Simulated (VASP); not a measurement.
# FeO (Fm-3m) in VASP: single point with PBE+U

Aim: the single point of FeO with PBE+U.

Everything below comes from runs of VASP 6.6.1. Logs are shortened: lines on timing, memory, paths and dates and some standing lists are left out, and cuts for length are marked.

### Step 1. The cell of the first run

The structure is cubic, space group Fm-3m (No. 225). The conventional cell has a = 4.311 Å, b = 4.311 Å, c = 4.311 Å, α = 90.00°, β = 90.00°, γ = 90.00°. Fe (site symmetry m-3m) has 6 O at 2.16 Å within 2.9 Å. Within 2.9 Å of O (site symmetry m-3m) lie 6 Fe at 2.16 Å.

### Step 2. Single point, PBE+U

Input file INCAR:

```
PREC = Accurate
ENCUT = 600
EDIFF = 1E-6
ISMEAR = -1
SIGMA = 0.1
LREAL = F
LASPH = T
NELM = 200
ALGO = Normal
ISIF = 2
LWAVE = F
LCHARG = F
LMAXMIX = 4
LDAU = T
LDAUTYPE = 2
LDAUL = 2 -1
LDAUU = 6 0
LDAUJ = 0 0
LDAUPRINT = 1
GGA = PE
NBANDS = 22
GGA_COMPAT = F
```

Input file KPOINTS:

```
Automatic mesh
0
Gamma
  14 14 14
```

Input file POSCAR:

```
FeO
1.0
    0.0000000000      4.3108000000      4.3108000000
    2.1554000000      0.0000000000      2.1554000000
    2.1554000000      2.1554000000      0.0000000000
Fe O
2 2
Direct
    0.0000000000      0.0000000000      0.0000000000
    0.5000000000      0.0000000000      0.0000000000
    0.2500000000      0.5000000000      0.5000000000
    0.7500000000      0.5000000000      0.5000000000
```

Potentials or basis: VASP PAW PBE potentials, release 64 (Fe, O).

Command:

```
> cat potpaw_PBE.64/Fe/POTCAR potpaw_PBE.64/O/POTCAR > POTCAR
> mpirun -np 1 vasp_std > vasp.out
```

OUTCAR:

```text
PREC = Accurate
   ENCUT = 600
   EDIFF = 1E-6
   ISMEAR = -1
   LREAL = F
   LASPH = T
   NELM = 200
   ISIF = 2
   GGA = PE

 ion  position               nearest neighbor table
   1  0.000  0.000  0.000-   4 2.16   3 2.16   4 2.16   3 2.16   4 2.16   3 2.16   2 3.05   2 3.05
                             2 3.05   2 3.05   2 3.05   2 3.05
   2  0.500  0.000  0.000-   3 2.16   3 2.16   4 2.16   3 2.16   4 2.16   4 2.16   1 3.05   1 3.05
                             1 3.05   1 3.05   1 3.05   1 3.05
   3  0.250  0.500  0.500-   1 2.16   1 2.16   2 2.16   1 2.16   2 2.16   2 2.16
   4  0.750  0.500  0.500-   2 2.16   1 2.16   2 2.16   1 2.16   2 2.16   1 2.16

  LATTYP: Found a trigonal (rhomboedric) cell.
 ALAT       =     5.2796301916
 COS(alpha) =     0.8333333333

  Lattice vectors:

 A1 = (   2.1554000000,  -2.1554000000,  -4.3108000000)
 A2 = (   4.3108000000,  -2.1554000000,  -2.1554000000)
 A3 = (   2.1554000000,  -4.3108000000,  -2.1554000000)

Analysis of symmetry for initial positions (statically):
=====================================================================
 Subroutine PRICEL returns following result:

  LATTYP: Found a face centered cubic cell.
 ALAT       =     4.3108000000

  Lattice vectors:

 A1 = (   0.0000000000,   2.1554000000,   2.1554000000)
 A2 = (   2.1554000000,   0.0000000000,   2.1554000000)
 A3 = (   2.1554000000,   2.1554000000,   0.0000000000)

   2 primitive cells build up your supercell.

 Routine SETGRP: Setting up the symmetry group for a
 trigonal (rhombohedral) supercell.

 Subroutine GETGRP returns: Found 12 space group operations
 (whereof 12 operations were pure point group operations)
 out of a pool of 12 trial point group operations.

The static configuration has the point symmetry D_3d.

Analysis of symmetry for dynamics (positions and initial velocities):
=====================================================================
 Subroutine PRICEL returns following result:

  LATTYP: Found a face centered cubic cell.
 ALAT       =     4.3108000000

  Lattice vectors:

 A1 = (   0.0000000000,   2.1554000000,   2.1554000000)
 A2 = (   2.1554000000,   0.0000000000,   2.1554000000)
 A3 = (   2.1554000000,   2.1554000000,   0.0000000000)

   2 primitive cells build up your supercell.

 Routine SETGRP: Setting up the symmetry group for a
 trigonal (rhombohedral) supercell.

 Subroutine GETGRP returns: Found 12 space group operations
 (whereof 12 operations were pure point group operations)
 out of a pool of 12 trial point group operations.

The dynamic configuration has the point symmetry D_3d.

 Subroutine INISYM returns: Found 12 space group operations
 (whereof 12 operations are pure point group operations),
 and found     2 'primitive' translations

----------------------------------------------------------------------------------------

                                     Primitive cell

  volume of cell :      20.0269

  direct lattice vectors                    reciprocal lattice vectors
     0.000000000  2.155400000  2.155400000    -0.231975503  0.231975503  0.231975503
     2.155400000  0.000000000  2.155400000     0.231975503 -0.231975503  0.231975503
     2.155400000  2.155400000  0.000000000     0.231975503  0.231975503 -0.231975503

  length of vectors
     3.048195912  3.048195912  3.048195912     0.401793358  0.401793358  0.401793358

  position of ions in fractional coordinates (direct lattice)
     0.000000000  0.000000000  0.000000000
     0.500000000  0.500000000  0.500000000

  ion indices of the primitive-cell ions
   primitive index   ion index
                 1           1
                 2           3

----------------------------------------------------------------------------------------

 KPOINTS: Automatic mesh

Automatic generation of k-mesh.
 Grid dimensions read from file:
 generate k-points for:   14   14   14

 Generating k-lattice:

  Cartesian coordinates                     Fractional coordinates (reciprocal lattice)
    -0.008284839  0.008284839  0.008284839     0.071428571  0.000000000  0.000000000
     0.016569679 -0.016569679  0.016569679     0.000000000  0.071428571  0.000000000
[... 60 lines left out ...]
   EDIFFG = 0.1E-04   stopping-criterion for IOM
   NSW    =      0    number of steps for IOM
   IBRION =     -1    ionic relax: 0-MD 1-quasi-New 2-CG
   NFREE  =      0    steps in history (QN), initial steepest desc. (CG)
   ISIF   =      2    stress and relaxation
   ISYM   =      2    0-nonsym 1-usesym 2-fastsym
   POTIM  = 0.5000    time-step for ionic-motion
   TEBEG  =    0.0;   TEEND  =   0.0 temperature during run
   PSTRESS=    0.0 pullay stress
   NELECT =      28.0000    total number of electrons
   NUPDOWN=      -1.0000    fix difference up-down
   EMIN   =  10.00;   EMAX   =-10.00  energy-range for DOS
   EFERMI =   0.00;   METHOD = LEGACY
   ISMEAR =    -1;   SIGMA  =   0.10  broadening in eV -4-tet -1-fermi 0-gaus
   EFERMI_NEDOS =   21; number of points for ismear=-14 and -15
   IALGO  =     38    algorithm
   IMIX   =      4    mixing-type and parameters
     AMIX     =   0.40;   BMIX     =  1.00
     AMIX_MAG =   1.60;   BMIX_MAG =  1.00
  volume/ion in A,a.u.               =      10.01        67.57
  Fermi-wavevector in a.u.,A,eV,Ry     =   1.452935  2.745650 28.722187  2.111021
  Thomas-Fermi vector in A             =   2.570260
   LORBIT       =      0    0 simple, 1 ext, 2 COOP (PROOUT), +10 PAW based schemes
 LDA+U is selected, type is set to LDAUTYPE =  2
   angular momentum for each species LDAUL =     2   -1
   U (eV)           for each species LDAUU =   6.0  0.0
   J (eV)           for each species LDAUJ =   0.0  0.0
   GGA     = PE    functional components
   LHFCALC =     F    Hartree Fock is set to
   AEXX    =    0.0000 exact exchange contribution
   IVDW    =     0    specifies the selected vdW correction
   LEPSILON=     F    determine dielectric tensor
   LRPA    =     F    only Hartree local field effects (RPA)
 non-spin polarized calculation
  energy-cutoff  :      600.00
  volume of cell :       40.05
 maximum number of plane-waves:      1354
 NGX is ok and might be reduce to    50
   NGX = 25   NGY = 13   NGZ = 13

atom =   1  type =  1  l = 2

 onsite density matrix

spin component  1

  0.9716 -0.0000  0.0000  0.0000  0.0000
 -0.0000  0.9716  0.0000 -0.0000 -0.0000
  0.0000  0.0000  0.1170 -0.0000  0.0000
  0.0000 -0.0000 -0.0000  0.9716 -0.0000
  0.0000 -0.0000  0.0000 -0.0000  0.1170

spin component  2

  0.9716 -0.0000  0.0000  0.0000  0.0000
 -0.0000  0.9716  0.0000 -0.0000 -0.0000
  0.0000  0.0000  0.1170 -0.0000  0.0000
  0.0000 -0.0000 -0.0000  0.9716 -0.0000
  0.0000 -0.0000  0.0000 -0.0000  0.1170

 occupancies and eigenvectors

  o =  0.1170  v =  0.0000  0.0000 -0.0518  0.0000  0.9987  0.0000  0.0000  0.0000  0.0000  0.0000      0.0000  0.0000  0.0000  0.0000  0.0000  0.0000  0.0000  0.0000  0.0000  0.0000
  o =  0.1170  v =  0.0000  0.0000  0.0000  0.0000  0.0000  0.0000  0.0000 -0.0518  0.0000  0.9987      0.0000  0.0000  0.0000  0.0000  0.0000  0.0000  0.0000  0.0000  0.0000  0.0000
  o =  0.1170  v = -0.0000 -0.0000  0.9987  0.0000  0.0518  0.0000  0.0000  0.0000  0.0000  0.0000      0.0000  0.0000  0.0000  0.0000  0.0000  0.0000  0.0000  0.0000  0.0000  0.0000
  o =  0.1170  v =  0.0000  0.0000  0.0000  0.0000  0.0000 -0.0000 -0.0000  0.9987  0.0000  0.0518      0.0000  0.0000  0.0000  0.0000  0.0000  0.0000  0.0000  0.0000  0.0000  0.0000
  o =  0.9716  v =  0.0000  0.0000  0.0000  0.0000  0.0000  0.3578 -0.4567  0.0000 -0.8145  0.0000      0.0000  0.0000  0.0000  0.0000  0.0000  0.0000  0.0000  0.0000  0.0000  0.0000
  o =  0.9716  v =  0.3578 -0.4567  0.0000 -0.8145  0.0000  0.0000  0.0000  0.0000  0.0000  0.0000      0.0000  0.0000  0.0000  0.0000  0.0000  0.0000  0.0000  0.0000  0.0000  0.0000
  o =  0.9716  v =  0.0000  0.0000  0.0000  0.0000  0.0000  0.7339  0.6768  0.0000 -0.0571 -0.0000      0.0000  0.0000  0.0000  0.0000  0.0000  0.0000  0.0000  0.0000  0.0000  0.0000
  o =  0.9716  v =  0.7339  0.6768  0.0000 -0.0571 -0.0000  0.0000  0.0000  0.0000  0.0000  0.0000      0.0000  0.0000  0.0000  0.0000  0.0000  0.0000  0.0000  0.0000  0.0000  0.0000
  o =  0.9716  v =  0.0000  0.0000  0.0000  0.0000  0.0000 -0.5774  0.5774 -0.0000 -0.5774 -0.0000      0.0000  0.0000  0.0000  0.0000  0.0000  0.0000  0.0000  0.0000  0.0000  0.0000
  o =  0.9716  v = -0.5774  0.5774 -0.0000 -0.5774 -0.0000  0.0000  0.0000  0.0000  0.0000  0.0000      0.0000  0.0000  0.0000  0.0000  0.0000  0.0000  0.0000  0.0000  0.0000  0.0000

atom =   2  type =  1  l = 2

 onsite density matrix

spin component  1

  0.9716 -0.0000  0.0000  0.0000  0.0000
 -0.0000  0.9716  0.0000 -0.0000 -0.0000
  0.0000  0.0000  0.1170 -0.0000  0.0000
  0.0000 -0.0000 -0.0000  0.9716 -0.0000
  0.0000 -0.0000  0.0000 -0.0000  0.1170

spin component  2

  0.9716 -0.0000  0.0000  0.0000  0.0000
 -0.0000  0.9716  0.0000 -0.0000 -0.0000
  0.0000  0.0000  0.1170 -0.0000  0.0000
  0.0000 -0.0000 -0.0000  0.9716 -0.0000
  0.0000 -0.0000  0.0000 -0.0000  0.1170

 occupancies and eigenvectors

  o =  0.1170  v =  0.0000  0.0000 -0.0528  0.0000  0.9986  0.0000  0.0000  0.0000  0.0000  0.0000      0.0000  0.0000  0.0000  0.0000  0.0000  0.0000  0.0000  0.0000  0.0000  0.0000
  o =  0.1170  v =  0.0000  0.0000  0.0000  0.0000  0.0000  0.0000  0.0000 -0.0528  0.0000  0.9986      0.0000  0.0000  0.0000  0.0000  0.0000  0.0000  0.0000  0.0000  0.0000  0.0000
  o =  0.1170  v = -0.0000 -0.0000  0.9986  0.0000  0.0528  0.0000  0.0000  0.0000  0.0000  0.0000      0.0000  0.0000  0.0000  0.0000  0.0000  0.0000  0.0000  0.0000  0.0000  0.0000
  o =  0.1170  v =  0.0000  0.0000  0.0000  0.0000  0.0000 -0.0000 -0.0000  0.9986  0.0000  0.0528      0.0000  0.0000  0.0000  0.0000  0.0000  0.0000  0.0000  0.0000  0.0000  0.0000
  o =  0.9716  v =  0.0000  0.0000  0.0000  0.0000  0.0000  0.3997 -0.4167  0.0000 -0.8164  0.0000      0.0000  0.0000  0.0000  0.0000  0.0000  0.0000  0.0000  0.0000  0.0000  0.0000
  o =  0.9716  v =  0.3997 -0.4167  0.0000 -0.8164  0.0000  0.0000  0.0000  0.0000  0.0000  0.0000      0.0000  0.0000  0.0000  0.0000  0.0000  0.0000  0.0000  0.0000  0.0000  0.0000
  o =  0.9716  v =  0.0000  0.0000  0.0000  0.0000  0.0000  0.7120  0.7022  0.0000 -0.0098 -0.0000      0.0000  0.0000  0.0000  0.0000  0.0000  0.0000  0.0000  0.0000  0.0000  0.0000
  o =  0.9716  v =  0.7120  0.7022  0.0000 -0.0098 -0.0000  0.0000  0.0000  0.0000  0.0000  0.0000      0.0000  0.0000  0.0000  0.0000  0.0000  0.0000  0.0000  0.0000  0.0000  0.0000
  o =  0.9716  v =  0.0000  0.0000  0.0000  0.0000  0.0000 -0.5774  0.5774 -0.0000 -0.5774 -0.0000      0.0000  0.0000  0.0000  0.0000  0.0000  0.0000  0.0000  0.0000  0.0000  0.0000
  o =  0.9716  v = -0.5774  0.5774 -0.0000 -0.5774 -0.0000  0.0000  0.0000  0.0000  0.0000  0.0000      0.0000  0.0000  0.0000  0.0000  0.0000  0.0000  0.0000  0.0000  0.0000  0.0000

 number of electron      28.0000000 magnetization

 Free energy of the ion-electron system (eV)
  ---------------------------------------------------
  ext. energy  EPLUGINS =         0.00000000
  ---------------------------------------------------
  free energy    TOTEN  =       -22.05294143 eV

  energy without entropy =      -22.05294141  energy(sigma->0) =      -22.05294142

 E-fermi :   4.9020     XC(G=0): -12.1349

 val. band max:        3.0255602346   @ k =  -0.4286   0.2143   0.0000
 cond. band min:       6.5650338754   @ k =   0.0000   0.0000   0.0000
 fundamental gap:      3.5394736408
 Fermi energy:         4.9019674180

 k-point     1 :       0.0000    0.0000    0.0000
  band No.  band energies     occupation
      1     -14.5311      2.00000
      2     -13.3973      2.00000
      3      -2.7364      2.00000
      4       0.3969      2.00000
      5       0.3974      2.00000
      6       1.2288      2.00000
[... 589 lines left out ...]
     21      14.7520      0.00000
     22      17.5942      0.00000

 [... further k-points ...]

------------------------ aborting loop because EDIFF is reached ----------------------------------------

  FORCE on cell =-STRESS in cart. coord.  units (eV):
  Direction    XX          YY          ZZ          XY          YZ          ZX
  --------------------------------------------------------------------------------------
  -------------------------------------------------------------------------------------
  Total       -3.9573452     -3.9573452     -3.9573452     -0.0002807      0.0002807     -0.0002807
  in kB     -158.2963451   -158.2963451   -158.2963451     -0.0112293      0.0112293     -0.0112293
  external PRESSURE =    -158.2963451 kB  Pullay stress =       0.0000000 kB

 VOLUME and BASIS-vectors are now :
 -----------------------------------------------------------------------------
  energy-cutoff  :      600.00
  volume of cell :       40.05
      direct lattice vectors                 reciprocal lattice vectors
     0.000000000  4.310800000  4.310800000    -0.115987752  0.115987752  0.115987752
     2.155400000  0.000000000  2.155400000     0.231975503 -0.231975503  0.231975503
     2.155400000  2.155400000  0.000000000     0.231975503  0.231975503 -0.231975503

 POSITION                                       TOTAL-FORCE (eV/Angst)
 -----------------------------------------------------------------------------------
      0.00000      0.00000      0.00000         0.000000      0.000000      0.000000
      0.00000      2.15540      2.15540         0.000000     -0.000000     -0.000000
      2.15540      2.15540      2.15540        -0.000000      0.000000      0.000000
      2.15540      4.31080      4.31080        -0.000000     -0.000000     -0.000000
 -----------------------------------------------------------------------------------
    total drift:                               -0.000000     -0.000000     -0.000000

  FREE ENERGIE OF THE ION-ELECTRON SYSTEM (eV)
  ---------------------------------------------------
  free  energy   TOTEN  =       -22.0529414286 eV

  energy  without entropy=      -22.0529414133  energy(sigma->0) =      -22.05294142
```

It took 9.6 min on 1 thread of Intel Xeon 8259CL, shared host; peak memory 0.39 GiB.

Results:

```
Free energy            : -22.0529 eV
Pressure               : -15.8 GPa
Band gap on the k mesh : 3.54 eV
```

Eigenvalues of the final occupation matrices:
| site | spin | trace | eigenvalues |
| --- | --- | --- | --- |
| site 1 d | 1 | 3.15 | 0.12 0.12 0.97 0.97 0.97 |
| site 1 d | 2 | 3.15 | 0.12 0.12 0.97 0.97 0.97 |
| site 2 d | 1 | 3.15 | 0.12 0.12 0.97 0.97 0.97 |
| site 2 d | 2 | 3.15 | 0.12 0.12 0.97 0.97 0.97 |

Caveat: the cell stands under tension; the run has no spin polarisation.
